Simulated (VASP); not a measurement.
Wanted: the native input for a VASP 6.6.1 run.

| Quantity | Value |
| --- | --- |
| Task | single point |
| Functional | r2SCAN |
| Potentials or basis | VASP PAW PBE potentials, release 64 (Ca_sv, Se) |
| Cutoff | 520 eV |
| k mesh | 6 × 6 × 4 |
| Occupations | gaussian, width 0.01 eV |
| Spin | no spin polarisation |
| Dipole correction | no |
| Further INCAR settings | ALGO = Normal; EDIFF = 1e-06; NBANDS = 24 |

The system is CaSe.

```
Ca Se
1.0
     4.88046    0.00000    0.00000
    -2.44023    4.22660    0.00000
     0.00000    0.00000    5.92178
Ca Se
2 2
Direct
  0.33333 0.66667 0.93750
  0.66667 0.33333 0.43750
  0.33333 0.66667 0.43750
  0.66667 0.33333 0.93750
```

This cell differs from its parent crystal: epitaxial xy strain -2.5%.

These files were run (other wordings do the same):

POSCAR

```
CaSe
1.0
    4.8804567548      0.0000000000      0.0000000000
   -2.4402283774      4.2265995317      0.0000000000
    0.0000000000      0.0000000000      5.9217821073
Ca Se
2 2
Direct
    0.3333333333      0.6666666667     -0.0625000000
    0.6666666667      0.3333333333      0.4375000000
    0.3333333333      0.6666666667      0.4375000000
    0.6666666667      0.3333333333      0.9375000000
```

INCAR.step1

```
ALGO     = Normal         # electronic algorithm
EDIFF    = 1E-4           # SCF threshold, eV
ENCUT    = 520            # plane-wave cutoff, eV
GGA      = PE             # functional
ISMEAR   = 0              # smearing method
LASPH    = True           # aspherical terms in the spheres
LCHARG   = False          # write CHGCAR
LREAL    = False          # projectors in reciprocal space
LWAVE    = True           # write WAVECAR
NBANDS   = 24             # bands
NELM     = 80             # most SCF steps
PREC     = Accurate       # precision mode
SIGMA    = 0.01           # smearing width, eV
```

INCAR.step2

```
ALGO     = Normal         # electronic algorithm
EDIFF    = 1E-6           # SCF threshold, eV
ENCUT    = 520            # plane-wave cutoff, eV
ISIF     = 2              # what is computed and relaxed
ISMEAR   = 0              # smearing method
ISTART   = 1            
LASPH    = True           # aspherical terms in the spheres
LCHARG   = True           # write CHGCAR
LELF     = True           # ELF
LMIXTAU  = True         
LREAL    = False          # projectors in reciprocal space
LVHAR    = True         
LWAVE    = False          # write WAVECAR
METAGGA  = R2SCAN         # meta-GGA
NBANDS   = 24             # bands
NELM     = 80             # most SCF steps
PREC     = Accurate       # precision mode
SIGMA    = 0.01           # smearing width, eV
```

KPOINTS

```
k-points
0
Gamma
  6 6 4
```

Potentials or basis: VASP PAW PBE potentials, release 64 (Ca_sv, Se).

The run is started by

```bash
$ cat potpaw_PBE.64/Ca_sv/POTCAR potpaw_PBE.64/Se/POTCAR > POTCAR
$ cp INCAR.step1 INCAR
$ mpirun -np 1 vasp_std > vasp.out
$ cp INCAR.step2 INCAR
$ mpirun -np 1 vasp_std > vasp.out
```

It gave:

```yaml
Pressure: 2.1 GPa
Band_gap_on_the_k_mesh: 2.79 eV (least direct gap 3.17 eV)
```

Caveat: the cell differs from its parent crystal (epitaxial xy strain -2.5%); the structure was generated, so it needn't be the stable form of CaSe; the PAW data sets were made with another functional, which shifts forces and pressure a little.

Wall time 2.7 min on 1 thread of AMD EPYC 9R45 96-Core Processor (Zen 5), with other jobs on the host, peak memory 0.24 GiB.
